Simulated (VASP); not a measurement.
# Ti2O (P-3m1) in VASP: further runs

Runs on Ti2O. Level: r2SCAN. Tasks: single point.

Program: VASP 6.6.1. These are calculated values, not measurements. Logs are shortened: lines on timing, memory, paths and dates and some standing lists are left out, and cuts for length are marked.

### 1 The cell of the first run

The structure is trigonal, space group P-3m1 (No. 164). Conventional cell: a = 2.919 Å, b = 2.919 Å, c = 4.713 Å, α = 90.00°, β = 90.00°, γ = 120.00°. Ti (site symmetry 3m) has 3 O at 2.14 Å and 3 Ti at 2.68 Å within 2.8 Å. Within 2.8 Å of O (site symmetry -3m) lie 6 Ti at 2.14 Å.

### 2 Single point, r2SCAN, collinear spin

POSCAR reads:

```
Ti2O
1.0
    2.9193980238      0.0000000000      0.0000000000
   -1.4596990119      2.5282728524      0.0000000000
    0.0000000000      0.0000000000      4.7130000000
Ti O
2 1
Direct
    0.6666666667      0.3333333333      0.2787400000
    0.3333333333      0.6666666667      0.7212600000
    0.0000000000      0.0000000000      0.0000000000
```

INCAR.step1 reads:

```
SYSTEM = Ti2O
  ALGO = Normal
  EDIFF = 1E-4
  ENCUT = 520
  GGA = PE
  ISMEAR = 0
  ISPIN = 2
  KPAR = 4
  LASPH = .True.
  LCHARG = .False.
  LMAXMIX = 4
  LREAL = .False.
  LWAVE = .True.
  MAGMOM = 2.5 2.5 0
  NBANDS = 26
  NELM = 150
  PREC = Accurate
  SIGMA = 0.1
```

INCAR.step2 reads:

```
SYSTEM = Ti2O
  ALGO = Normal
  EDIFF = 1E-6
  ENCUT = 520
  ISIF = 2
  ISMEAR = 0
  ISPIN = 2
  ISTART = 1
  KPAR = 4
  LASPH = .True.
  LCHARG = .False.
  LMAXMIX = 4
  LMIXTAU = .True.
  LORBIT = 11
  LREAL = .False.
  LWAVE = .False.
  MAGMOM = 2.5 2.5 0
  METAGGA = R2SCAN
  NBANDS = 26
  NELM = 150
  PREC = Accurate
  SIGMA = 0.1
```

KPOINTS reads:

```
k-points
0
Gamma
  18 18 10
  0 0 0
```

Potentials or basis: VASP PAW PBE potentials, release 64 (Ti_sv, O).

Launch:

```sh
> cat potpaw_PBE.64/Ti_sv/POTCAR potpaw_PBE.64/O/POTCAR > POTCAR
> cp INCAR.step1 INCAR
> mpirun -np 4 vasp_std > vasp.out
> cp INCAR.step2 INCAR
> mpirun -np 4 vasp_std > vasp.out
```

OUTCAR:

```text
SYSTEM = Ti2O
   EDIFF = 1E-6
   ENCUT = 520
   ISIF = 2
   ISMEAR = 0
   ISPIN = 2
   ISTART = 1
   LASPH = .True.
   LORBIT = 11
   LREAL = .False.
   METAGGA = R2SCAN
   NELM = 150
   PREC = Accurate

 ion  position               nearest neighbor table
   1  0.667  0.333  0.279-   3 2.14   3 2.14   3 2.14   2 2.68   2 2.68   2 2.68
   2  0.333  0.667  0.721-   3 2.14   3 2.14   3 2.14   1 2.68   1 2.68   1 2.68
   3  0.000  0.000  0.000-   1 2.14   2 2.14   1 2.14   2 2.14   1 2.14   2 2.14

  LATTYP: Found a hexagonal cell.
 ALAT       =     2.9193980238
 C/A-ratio  =     1.6143739091

  Lattice vectors:

 A1 = (   2.9193980238,   0.0000000000,   0.0000000000)
 A2 = (  -1.4596990119,   2.5282728524,   0.0000000000)
 A3 = (   0.0000000000,   0.0000000000,   4.7130000000)

Analysis of symmetry for initial positions (statically):
=====================================================================
 Subroutine PRICEL returns:
 Original cell was already a primitive cell.

 Routine SETGRP: Setting up the symmetry group for a
 hexagonal supercell.

 Subroutine GETGRP returns: Found 12 space group operations
 (whereof 12 operations were pure point group operations)
 out of a pool of 24 trial point group operations.

The static configuration has the point symmetry D_3d.

Analysis of symmetry for dynamics (positions and initial velocities):
=====================================================================
 Subroutine PRICEL returns:
 Original cell was already a primitive cell.

 Routine SETGRP: Setting up the symmetry group for a
 hexagonal supercell.

 Subroutine GETGRP returns: Found 12 space group operations
 (whereof 12 operations were pure point group operations)
 out of a pool of 24 trial point group operations.

The dynamic configuration has the point symmetry D_3d.

Analysis of structural, dynamic, and magnetic symmetry:
=====================================================================
 Subroutine PRICEL returns:
 Original cell was already a primitive cell.

 Routine SETGRP: Setting up the symmetry group for a
 hexagonal supercell.

 Subroutine GETGRP returns: Found 12 space group operations
 (whereof 12 operations were pure point group operations)
 out of a pool of 24 trial point group operations.

The overall configuration has the point symmetry D_3d.

 Subroutine INISYM returns: Found 12 space group operations
 (whereof 12 operations are pure point group operations),
 and found     1 'primitive' translations

----------------------------------------------------------------------------------------

                                     Primitive cell

  volume of cell :      34.7868

  direct lattice vectors                    reciprocal lattice vectors
     2.919398024  0.000000000  0.000000000     0.342536369  0.197763465  0.000000000
    -1.459699012  2.528272852  0.000000000     0.000000000  0.395526930  0.000000000
     0.000000000  0.000000000  4.713000000     0.000000000  0.000000000  0.212179079

  length of vectors
     2.919398024  2.919398024  4.713000000     0.395526930  0.395526930  0.212179079

  position of ions in fractional coordinates (direct lattice)
     0.666666667  0.333333333  0.278740000
     0.333333333  0.666666667  0.721260000
     0.000000000  0.000000000  0.000000000

  ion indices of the primitive-cell ions
   primitive index   ion index
                 1           1
                 2           2
                 3           3

----------------------------------------------------------------------------------------

 KPOINTS: k-points

Automatic generation of k-mesh.
 Grid dimensions read from file:
 generate k-points for:   18   18   10

 Generating k-lattice:

  Cartesian coordinates                     Fractional coordinates (reciprocal lattice)
     0.019029798  0.010986859  0.000000000     0.055555556  0.000000000  0.000000000
     0.000000000  0.021973718  0.000000000     0.000000000  0.055555556  0.000000000
     0.000000000  0.000000000  0.021217908     0.000000000  0.000000000  0.100000000

  Length of vectors
     0.021973718  0.021973718  0.021217908

  Shift w.r.t. Gamma in fractional coordinates (k-lattice)
     0.000000000  0.000000000  0.000000000

 Subroutine IBZKPT returns following result:
 ===========================================

 Found    330 irreducible k-points:

 Following reciprocal coordinates:
            Coordinates               Weight
  0.000000  0.000000  0.000000      1.000000
  0.055556  0.000000  0.000000      6.000000
  0.111111  0.000000  0.000000      6.000000
  0.166667  0.000000  0.000000      6.000000
  0.222222  0.000000  0.000000      6.000000
  0.277778  0.000000  0.000000      6.000000
[... 16 lines left out ...]
  0.333333  0.111111  0.000000     12.000000
  0.388889  0.111111  0.000000     12.000000
 [... further k-points ...]
   k-points           NKPTS =    330   k-points in BZ     NKDIM =    330   number of bands    NBANDS=     26
   number of dos      NEDOS =    301   number of ions     NIONS =      3
   total plane-waves  NPLWV =  20736
   dimension x,y,z NGX =    24 NGY =   24 NGZ =   36
   dimension x,y,z NGXF=    48 NGYF=   48 NGZF=   72
   ions per type =               2   1
   NGX,Y,Z   is equivalent  to a cutoff of  13.67, 13.67, 12.70 a.u.
   NGXF,Y,Z  is equivalent  to a cutoff of  27.33, 27.33, 25.40 a.u.
 SYSTEM =  Ti2O
   PREC   = accura    normal or accurate (medium, high low for compatibility)
   ISTART =      1    job   : 0-new  1-cont  2-samecut
   ICHARG =      0    charge: 1-file 2-atom 10-const
   ISPIN  =      2    spin polarized calculation?
   LNONCOLLINEAR =      F non collinear calculations
   LSORBIT =      F    spin-orbit coupling
   LASPH  =      T    aspherical Exc in radial PAW
   ENCUT  =  520.0 eV  38.22 Ry    6.18 a.u.   5.43  5.43  8.76*2*pi/ulx,y,z
   NELM   =    150;   NELMIN=  2; NELMDL=  0     # of ELM steps
   EDIFF  = 0.1E-05   stopping-criterion for ELM
   LREAL  =      F    real-space projection
   EDIFFG = 0.1E-04   stopping-criterion for IOM
   NSW    =      0    number of steps for IOM
   IBRION =     -1    ionic relax: 0-MD 1-quasi-New 2-CG
   NFREE  =      0    steps in history (QN), initial steepest desc. (CG)
   ISIF   =      2    stress and relaxation
   ISYM   =      2    0-nonsym 1-usesym 2-fastsym
   POTIM  = 0.5000    time-step for ionic-motion
   TEBEG  =    0.0;   TEEND  =   0.0 temperature during run
   PSTRESS=    0.0 pullay stress
   NELECT =      30.0000    total number of electrons
   NUPDOWN=      -1.0000    fix difference up-down
   EMIN   =  10.00;   EMAX   =-10.00  energy-range for DOS
   EFERMI =   0.00;   METHOD = LEGACY
   ISMEAR =     0;   SIGMA  =   0.10  broadening in eV -4-tet -1-fermi 0-gaus
   EFERMI_NEDOS =   21; number of points for ismear=-14 and -15
   IALGO  =     38    algorithm
   IMIX   =      4    mixing-type and parameters
     AMIX     =   0.40;   BMIX     =  1.00
     AMIX_MAG =   1.60;   BMIX_MAG =  1.00
  volume/ion in A,a.u.               =      11.60        78.25
  Fermi-wavevector in a.u.,A,eV,Ry     =   1.558274  2.944710 33.037889  2.428216
  Thomas-Fermi vector in A             =   2.661802
   LORBIT       =     11    0 simple, 1 ext, 2 COOP (PROOUT), +10 PAW based schemes
   METAGGA = R2SCAN    functional components
   LHFCALC =     F    Hartree Fock is set to
   AEXX    =    0.0000 exact exchange contribution
   IVDW    =     0    specifies the selected vdW correction
   LEPSILON=     F    determine dielectric tensor
   LRPA    =     F    only Hartree local field effects (RPA)
 spin polarized calculation
 Gauss-broadening in eV      SIGMA  =   0.10
  energy-cutoff  :      520.00
  volume of cell :       34.79
 maximum number of plane-waves:       966
 NGX is ok and might be reduce to    24

 number of electron      29.9999990 magnetization      -0.0000003

 number of electron      29.9999990 magnetization       0.0000000

 Free energy of the ion-electron system (eV)
  ---------------------------------------------------
  ext. energy  EPLUGINS =         0.00000000
  ---------------------------------------------------
  free energy    TOTEN  =       -37.76394887 eV

  energy without entropy =      -37.76004930  energy(sigma->0) =      -37.76199908

 E-fermi :  10.6331     XC(G=0): -13.3874

 val. band max:       10.6321668141   @ k =   0.0556   0.0000   0.5000
 cond. band min:      10.6495460680   @ k =   0.1667   0.0000   0.1000
 fundamental gap:      0.0173792540
 Fermi energy:        10.6331101464

 spin component 1

 k-point     1 :       0.0000    0.0000    0.0000
  band No.  band energies     occupation
      1     -49.0142      1.00000
      2     -48.8254      1.00000
      3     -24.7286      1.00000
      4     -23.9203      1.00000
      5     -23.9203      1.00000
      6     -23.8071      1.00000
[... 18 lines left out ...]
     25      20.9597      0.00000
     26      27.8908      0.00000
[... 644 lines left out ...]
      4     -24.4199      1.00000
      5     -24.1892      1.00000
      6     -24.1172      1.00000
[... 18 lines left out ...]
     25      22.0279      0.00000
     26      23.4769      0.00000

 [... further k-points ...]

 spin component 2

 k-point     1 :       0.0000    0.0000    0.0000
  band No.  band energies     occupation
      1     -49.0142      1.00000
      2     -48.8254      1.00000
      3     -24.7286      1.00000
      4     -23.9203      1.00000
      5     -23.9203      1.00000
      6     -23.8071      1.00000
[... 18 lines left out ...]
     25      20.9597      0.00000
     26      27.8934      0.00000
[... 644 lines left out ...]
      4     -24.4199      1.00000
      5     -24.1892      1.00000
      6     -24.1172      1.00000
[... 18 lines left out ...]
     25      22.0279      0.00000
     26      23.4769      0.00000

 [... further k-points ...]

------------------------ aborting loop because EDIFF is reached ----------------------------------------

  FORCE on cell =-STRESS in cart. coord.  units (eV):
  Direction    XX          YY          ZZ          XY          YZ          ZX
  --------------------------------------------------------------------------------------
  -------------------------------------------------------------------------------------
  Total        1.6334268      1.6334268      3.3425705      0.0000000     -0.0000000      0.0000000
  in kB       75.2307796     75.2307796    153.9488581      0.0000000     -0.0000000      0.0000000
  external PRESSURE =     101.4701391 kB  Pullay stress =       0.0000000 kB

 VOLUME and BASIS-vectors are now :
 -----------------------------------------------------------------------------
  energy-cutoff  :      520.00
  volume of cell :       34.79
      direct lattice vectors                 reciprocal lattice vectors
     2.919398024  0.000000000  0.000000000     0.342536369  0.197763465  0.000000000
    -1.459699012  2.528272852  0.000000000     0.000000000  0.395526930  0.000000000
     0.000000000  0.000000000  4.713000000     0.000000000  0.000000000  0.212179079

 POSITION                                       TOTAL-FORCE (eV/Angst)
 -----------------------------------------------------------------------------------
      1.45970      0.84276      1.31370         0.000000      0.000000     -1.008101
     -0.00000      1.68552      3.39930        -0.000000     -0.000000      1.008101
      0.00000      0.00000      0.00000         0.000000      0.000000      0.000000
 -----------------------------------------------------------------------------------
    total drift:                               -0.000000      0.000000      0.000000

  FREE ENERGIE OF THE ION-ELECTRON SYSTEM (eV)
  ---------------------------------------------------
  free  energy   TOTEN  =       -37.7639488670 eV

  energy  without entropy=      -37.7600493014  energy(sigma->0) =      -37.76199908

 total charge

# of ion       s       p       d       tot
------------------------------------------
    1        2.218   6.194   1.912  10.324
    2        2.218   6.194   1.912  10.324
    3        1.564   3.540   0.000   5.103
--------------------------------------------------
tot          6.000  15.927   3.825  25.751

 magnetization (x)

# of ion       s       p       d       tot
------------------------------------------
    1       -0.000   0.000  -0.000  -0.000
    2       -0.000   0.000  -0.000  -0.000
    3       -0.000  -0.000   0.000  -0.000
--------------------------------------------------
tot         -0.000   0.000  -0.000  -0.000
```

Run time: 17 min. Hardware: 4 MPI ranks of Oxide Virtual Turin-like, shared host; peak memory 0.48 GiB.

What came out:

- Free energy: -37.7639 eV
- Pressure: 10.1 GPa
- Largest force: 1.008 eV/Å
- Band gap on the k mesh: zero (filled and empty bands overlap)
- Net moment: 0.00 μB per cell
- Valence electrons inside the program's atomic spheres: Ti 10.32; O 5.10

Forces in eV/Å, atoms in the order of the input:
```
Ti   0.000  0.000 -1.008
Ti   0.000  0.000  1.008
O    0.000  0.000  0.000
```

Stress tensor (GPa, compression positive):
```
 7.52  0.00  0.00
 0.00  7.52  0.00
 0.00  0.00 15.39
```

Levels at points of the mesh, in eV from the Fermi level:
Spin up:
| k point | band 13 | band 14 | band 15 | band 16 | band 17 | band 18 |
| --- | --- | --- | --- | --- | --- | --- |
| (0.00, 0.00, 0.00) | -4.14 | -0.65 | 0.37 | 0.43 | 0.43 | 0.94 |
| (0.50, 0.00, 0.00) | -3.00 | -1.69 | -0.75 | 1.26 | 1.70 | 3.06 |
| (0.00, 0.00, 0.50) | -2.23 | -2.02 | 0.09 | 0.09 | 1.39 | 1.98 |
| (0.50, 0.00, 0.50) | -1.81 | -1.69 | -0.85 | -0.47 | 0.81 | 3.05 |
Spin down:
| k point | band 12 | band 13 | band 14 | band 15 | band 16 | band 17 | band 18 | band 19 |
| --- | --- | --- | --- | --- | --- | --- | --- | --- |
| (0.00, 0.00, 0.00) | -6.27 | -4.14 | -0.65 | 0.37 | 0.43 | 0.43 | 0.94 | 0.94 |
| (0.50, 0.00, 0.00) | -6.80 | -3.00 | -1.69 | -0.75 | 1.26 | 1.70 | 3.06 | 3.17 |
| (0.00, 0.00, 0.50) | -6.36 | -2.23 | -2.02 | 0.09 | 0.09 | 1.39 | 1.98 | 1.98 |
| (0.50, 0.00, 0.50) | -6.71 | -1.81 | -1.69 | -0.85 | -0.47 | 0.81 | 3.05 | 3.14 |

Caveat: the stress differs along the axes, from 8 to 15 GPa; the PAW data sets were made with another functional, which shifts forces and pressure a little.

(Part 1 of 2 ends here.)
